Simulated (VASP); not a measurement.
# ZnAu (Pm-3m) in VASP: relaxation of cell and atoms with PBEsol

Aim: the relaxation of cell and atoms of ZnAu with PBEsol.

Program: VASP 6.6.1. These are calculated values, not measurements. Logs are shortened: lines on timing, memory, paths and dates and some standing lists are left out, and cuts for length are marked.

## Step 1: The cell of the first run

It takes space group Pm-3m (No. 221, cubic). Conventional cell: a = 3.147 Å, b = 3.147 Å, c = 3.147 Å, α = 90.00°, β = 90.00°, γ = 90.00°. Zn (site symmetry m-3m) has 8 Au at 2.73 Å and 6 Zn at 3.15 Å within 3.6 Å. Within 3.6 Å of Au (site symmetry m-3m) lie 8 Zn at 2.73 Å and 6 Au at 3.15 Å.

## Step 2: Relaxation of cell and atoms, PBEsol

INCAR

```
PREC = Accurate
ENCUT = 500
EDIFF = 1E-7
ISMEAR = -1
SIGMA = 0.08
LREAL = False
LASPH = True
NELM = 120
ALGO = Normal
ISIF = 3
LWAVE = False
LCHARG = False
GGA = PS
IBRION = 2
NSW = 100
EDIFFG = -0.1
GGA_COMPAT = False
NELMIN = 4
```

KPOINTS

```
regular mesh
0
Gamma
  12 12 12
```

POSCAR

```
ZnAu
1.0
    3.1470000000      0.0000000000      0.0000000000
    0.0000000000      3.1470000000      0.0000000000
    0.0000000000      0.0000000000      3.1470000000
Zn Au
1 1
Direct
    0.5000000000      0.5000000000      0.5000000000
    0.0000000000      0.0000000000      0.0000000000
```

Potentials or basis: VASP PAW PBE potentials, release 64 (Zn, Au).

The run is started by

```bash
> cat potpaw_PBE.64/Zn/POTCAR potpaw_PBE.64/Au/POTCAR > POTCAR
> mpirun -np 1 vasp_std > vasp.out
```

OUTCAR:

```text
PREC = Accurate
   ENCUT = 500
   EDIFF = 1E-7
   ISMEAR = -1
   LREAL = False
   LASPH = True
   NELM = 120
   ISIF = 3
   GGA = PS
   IBRION = 2
   NSW = 100
   EDIFFG = -0.1
   NELMIN = 4

 ion  position               nearest neighbor table
   1  0.500  0.500  0.500-   2 2.73   2 2.73   2 2.73   2 2.73   2 2.73   2 2.73   2 2.73   2 2.73

   2  0.000  0.000  0.000-   1 2.73   1 2.73   1 2.73   1 2.73   1 2.73   1 2.73   1 2.73   1 2.73

  LATTYP: Found a simple cubic cell.
 ALAT       =     3.1470000000

  Lattice vectors:

 A1 = (   3.1470000000,   0.0000000000,   0.0000000000)
 A2 = (   0.0000000000,   3.1470000000,   0.0000000000)
 A3 = (   0.0000000000,   0.0000000000,   3.1470000000)

Analysis of symmetry for initial positions (statically):
=====================================================================
 Subroutine PRICEL returns:
 Original cell was already a primitive cell.

 Routine SETGRP: Setting up the symmetry group for a
 simple cubic supercell.

 Subroutine GETGRP returns: Found 48 space group operations
 (whereof 48 operations were pure point group operations)
 out of a pool of 48 trial point group operations.

The static configuration has the point symmetry O_h .

Analysis of symmetry for dynamics (positions and initial velocities):
=====================================================================
 Subroutine PRICEL returns:
 Original cell was already a primitive cell.

 Routine SETGRP: Setting up the symmetry group for a
 simple cubic supercell.

 Subroutine GETGRP returns: Found 48 space group operations
 (whereof 48 operations were pure point group operations)
 out of a pool of 48 trial point group operations.

The dynamic configuration has the point symmetry O_h .

 Subroutine INISYM returns: Found 48 space group operations
 (whereof 48 operations are pure point group operations),
 and found     1 'primitive' translations

----------------------------------------------------------------------------------------

                                     Primitive cell

  volume of cell :      31.1667

  direct lattice vectors                    reciprocal lattice vectors
     3.147000000  0.000000000  0.000000000     0.317762949  0.000000000  0.000000000
     0.000000000  3.147000000  0.000000000     0.000000000  0.317762949  0.000000000
     0.000000000  0.000000000  3.147000000     0.000000000  0.000000000  0.317762949

  length of vectors
     3.147000000  3.147000000  3.147000000     0.317762949  0.317762949  0.317762949

  position of ions in fractional coordinates (direct lattice)
     0.500000000  0.500000000  0.500000000
     0.000000000  0.000000000  0.000000000

  ion indices of the primitive-cell ions
   primitive index   ion index
                 1           1
                 2           2

----------------------------------------------------------------------------------------

 KPOINTS: regular mesh

Automatic generation of k-mesh.
 Grid dimensions read from file:
 generate k-points for:   12   12   12

 Generating k-lattice:

  Cartesian coordinates                     Fractional coordinates (reciprocal lattice)
     0.026480246  0.000000000  0.000000000     0.083333333  0.000000000  0.000000000
     0.000000000  0.026480246  0.000000000     0.000000000  0.083333333  0.000000000
     0.000000000  0.000000000  0.026480246     0.000000000  0.000000000  0.083333333

  Length of vectors
     0.026480246  0.026480246  0.026480246

  Shift w.r.t. Gamma in fractional coordinates (k-lattice)
     0.000000000  0.000000000  0.000000000

 Subroutine IBZKPT returns following result:
 ===========================================

 Found     84 irreducible k-points:

 Following reciprocal coordinates:
            Coordinates               Weight
  0.000000  0.000000  0.000000      1.000000
  0.083333  0.000000  0.000000      6.000000
  0.166667  0.000000  0.000000      6.000000
  0.250000  0.000000  0.000000      6.000000
  0.333333  0.000000  0.000000      6.000000
  0.416667  0.000000  0.000000      6.000000
[... 16 lines left out ...]
  0.333333  0.333333  0.000000     12.000000
  0.416667  0.333333  0.000000     24.000000
 [... further k-points ...]
   k-points           NKPTS =     84   k-points in BZ     NKDIM =     84   number of bands    NBANDS=     15
   number of dos      NEDOS =    301   number of ions     NIONS =      2
   total plane-waves  NPLWV =  13824
   dimension x,y,z NGX =    24 NGY =   24 NGZ =   24
   dimension x,y,z NGXF=    48 NGYF=   48 NGZF=   48
   ions per type =               1   1
   NGX,Y,Z   is equivalent  to a cutoff of  12.68, 12.68, 12.68 a.u.
   NGXF,Y,Z  is equivalent  to a cutoff of  25.36, 25.36, 25.36 a.u.
 SYSTEM =  unknown system
   PREC   = accura    normal or accurate (medium, high low for compatibility)
   ISTART =      0    job   : 0-new  1-cont  2-samecut
   ICHARG =      2    charge: 1-file 2-atom 10-const
   ISPIN  =      1    spin polarized calculation?
   LNONCOLLINEAR =      F non collinear calculations
   LSORBIT =      F    spin-orbit coupling
   LASPH  =      T    aspherical Exc in radial PAW
   ENCUT  =  500.0 eV  36.75 Ry    6.06 a.u.   5.74  5.74  5.74*2*pi/ulx,y,z
   NELM   =    120;   NELMIN=  4; NELMDL= -5     # of ELM steps
   EDIFF  = 0.1E-06   stopping-criterion for ELM
   LREAL  =      F    real-space projection
   EDIFFG = -.1E+00   stopping-criterion for IOM
   NSW    =    100    number of steps for IOM
   IBRION =      2    ionic relax: 0-MD 1-quasi-New 2-CG
   NFREE  =      1    steps in history (QN), initial steepest desc. (CG)
   ISIF   =      3    stress and relaxation
   ISYM   =      2    0-nonsym 1-usesym 2-fastsym
   POTIM  = 0.5000    time-step for ionic-motion
   TEBEG  =    0.0;   TEEND  =   0.0 temperature during run
   PSTRESS=    0.0 pullay stress
   NELECT =      23.0000    total number of electrons
   NUPDOWN=      -1.0000    fix difference up-down
   EMIN   =  10.00;   EMAX   =-10.00  energy-range for DOS
   EFERMI =   0.00;   METHOD = LEGACY
   ISMEAR =    -1;   SIGMA  =   0.08  broadening in eV -4-tet -1-fermi 0-gaus
   EFERMI_NEDOS =   21; number of points for ismear=-14 and -15
   IALGO  =     38    algorithm
   IMIX   =      4    mixing-type and parameters
     AMIX     =   0.40;   BMIX     =  1.00
     AMIX_MAG =   1.60;   BMIX_MAG =  1.00
  volume/ion in A,a.u.               =      15.58       105.16
  Fermi-wavevector in a.u.,A,eV,Ry     =   1.479406  2.795672 29.778283  2.188642
  Thomas-Fermi vector in A             =   2.593568
   LORBIT       =      0    0 simple, 1 ext, 2 COOP (PROOUT), +10 PAW based schemes
   GGA     = PS    functional components
   LHFCALC =     F    Hartree Fock is set to
   AEXX    =    0.0000 exact exchange contribution
   IVDW    =     0    specifies the selected vdW correction
   LEPSILON=     F    determine dielectric tensor
   LRPA    =     F    only Hartree local field effects (RPA)
 conjugate gradient relaxation of ions
 non-spin polarized calculation
  energy-cutoff  :      500.00
  volume of cell :       31.17
 maximum number of plane-waves:       840
 NGX is ok and might be reduce to    24

--------------------------------------- Ionic step        1  -------------------------------------------

 number of electron      23.0000000 magnetization

 Free energy of the ion-electron system (eV)
  ---------------------------------------------------
  ext. energy  EPLUGINS =         0.00000000
  ---------------------------------------------------
  free energy    TOTEN  =        -5.95657294 eV

  energy without entropy =       -5.94731174  energy(sigma->0) =       -5.95194234

------------------------ aborting loop because EDIFF is reached ----------------------------------------

  FORCE on cell =-STRESS in cart. coord.  units (eV):
  Direction    XX          YY          ZZ          XY          YZ          ZX
  --------------------------------------------------------------------------------------
  -------------------------------------------------------------------------------------
  Total       -0.4329409     -0.4329409     -0.4329409     -0.0000000     -0.0000000      0.0000000
  in kB      -22.2560937    -22.2560937    -22.2560937     -0.0000000     -0.0000000      0.0000000
  external PRESSURE =     -22.2560937 kB  Pullay stress =       0.0000000 kB
[... 57 lines left out ...]
  energy  without entropy=       -5.9479717502  energy(sigma->0) =       -5.95242449

--------------------------------------- Ionic step        3  -------------------------------------------

 number of electron      22.9999976 magnetization

 Free energy of the ion-electron system (eV)
  ---------------------------------------------------
  ext. energy  EPLUGINS =         0.00000000
  ---------------------------------------------------
  free energy    TOTEN  =        -5.96010134 eV

  energy without entropy =       -5.95103214  energy(sigma->0) =       -5.95556674

 E-fermi :   7.1427     XC(G=0): -12.6274

 val. band max:        7.0153487513   @ k =   0.4167   0.4167   0.1667
 cond. band min:       7.1788259529   @ k =   0.5000   0.4167   0.2500
 fundamental gap:      0.1634772016
 Fermi energy:         7.1427104398

 k-point     1 :       0.0000    0.0000    0.0000
  band No.  band energies     occupation
      1      -3.7031      2.00000
      2      -1.0692      2.00000
      3      -1.0692      2.00000
      4      -0.3280      2.00000
      5      -0.3280      2.00000
      6      -0.3280      2.00000
      7       1.6403      2.00000
      8       1.6403      2.00000
      9       3.3613      2.00000
     10       3.3613      2.00000
     11       3.3613      2.00000
     12      12.0903      0.00000
     13      12.0903      0.00000
     14      12.0903      0.00000
     15      16.1392      0.00000
[... 397 lines left out ...]
 k-point    24 :       0.4167    0.3333    0.0000
  band No.  band energies     occupation
      1      -1.2088      2.00000
      2      -1.0053      2.00000
      3      -0.6119      2.00000
      4      -0.5204      2.00000
      5      -0.1430      2.00000
      6       0.6141      2.00000
      7       1.5900      2.00000
      8       2.5638      2.00000
      9       2.7881      2.00000
     10       3.0597      2.00000
     11       3.3866      2.00000
     12       6.0210      2.00000
     13       9.5609      0.00000
     14      12.1996      0.00000
     15      17.5775      0.00000

 [... further k-points ...]

------------------------ aborting loop because EDIFF is reached ----------------------------------------

  FORCE on cell =-STRESS in cart. coord.  units (eV):
  Direction    XX          YY          ZZ          XY          YZ          ZX
  --------------------------------------------------------------------------------------
  -------------------------------------------------------------------------------------
  Total        0.0002717      0.0002717      0.0002717      0.0000000      0.0000000     -0.0000000
  in kB        0.0141929      0.0141929      0.0141929      0.0000000      0.0000000     -0.0000000
  external PRESSURE =       0.0141929 kB  Pullay stress =       0.0000000 kB
[... 17 lines left out ...]
  FREE ENERGIE OF THE ION-ELECTRON SYSTEM (eV)
  ---------------------------------------------------
  free  energy   TOTEN  =        -5.9601013403 eV

  energy  without entropy=       -5.9510321435  energy(sigma->0) =       -5.95556674

 reached required accuracy - stopping structural energy minimisation
```

Wall time 43 s (1 thread of Intel Xeon 8481C, shared host); peak memory 0.18 GiB.

Results:

| Item | Value |
| --- | --- |
| Free energy | -5.9601 eV |
| Relaxed volume | 15.33 Å³/atom |
| Relaxed cell | a = 3.130 Å, b = 3.130 Å, c = 3.130 Å, α = 90.00°, β = 90.00°, γ = 90.00° |
| Space group after relaxing (to 0.1 Å) | Pm-3m (No. 221) |
| Energy gained by relaxing | 1.8 meV/atom |
| Ionic steps | 3 |
| Pressure after relaxing | 0.0 GPa |
| Band gap on the k mesh | zero (an odd number of electrons rules out a gap without spin polarisation) |

The path:
```tsv
step	energy change (eV)	largest force (eV/Å)	pressure (GPa)	volume (Å³)
1	0.0000	0.0000	-2.23	31.17
2	-0.0003	0.0000	2.25	30.20
3	-0.0035	0.0000	0.00	30.67
```

Final structure:
```
CELL_PARAMETERS angstrom
3.13009 0.00000 0.00000
0.00000 3.13009 0.00000
0.00000 0.00000 3.13009
ATOMIC_POSITIONS crystal
Zn 0.50000 0.50000 0.50000
Au 0.00000 0.00000 0.00000
```

Levels at points of the mesh, in eV from the Fermi level:
| k point | band 7 | band 8 | band 9 | band 10 | band 11 | band 12 | band 13 | band 14 | band 15 |
| --- | --- | --- | --- | --- | --- | --- | --- | --- | --- |
| (0.00, 0.00, 0.00) | -5.50 | -5.50 | -3.78 | -3.78 | -3.78 | 4.95 | 4.95 | 4.95 | 9.00 |
| (0.50, 0.00, 0.00) | -5.92 | -5.55 | -5.01 | -5.01 | -3.95 | -2.41 | 10.41 | 11.18 | 11.18 |
| (0.50, 0.50, 0.00) | -5.13 | -4.13 | -4.13 | -3.19 | -2.12 | -2.12 | 0.84 | 2.57 | 10.43 |
| (0.50, 0.50, 0.50) | -6.58 | -6.58 | -3.13 | -3.13 | 1.39 | 3.61 | 3.71 | 3.71 | 3.71 |

Caveat: the PAW data sets were made with another functional, which shifts forces and pressure a little; spin-orbit coupling is left out, which moves the levels of the heavy elements.

The gap in the log of VASP goes by the Fermi energy; the results here count the filled bands.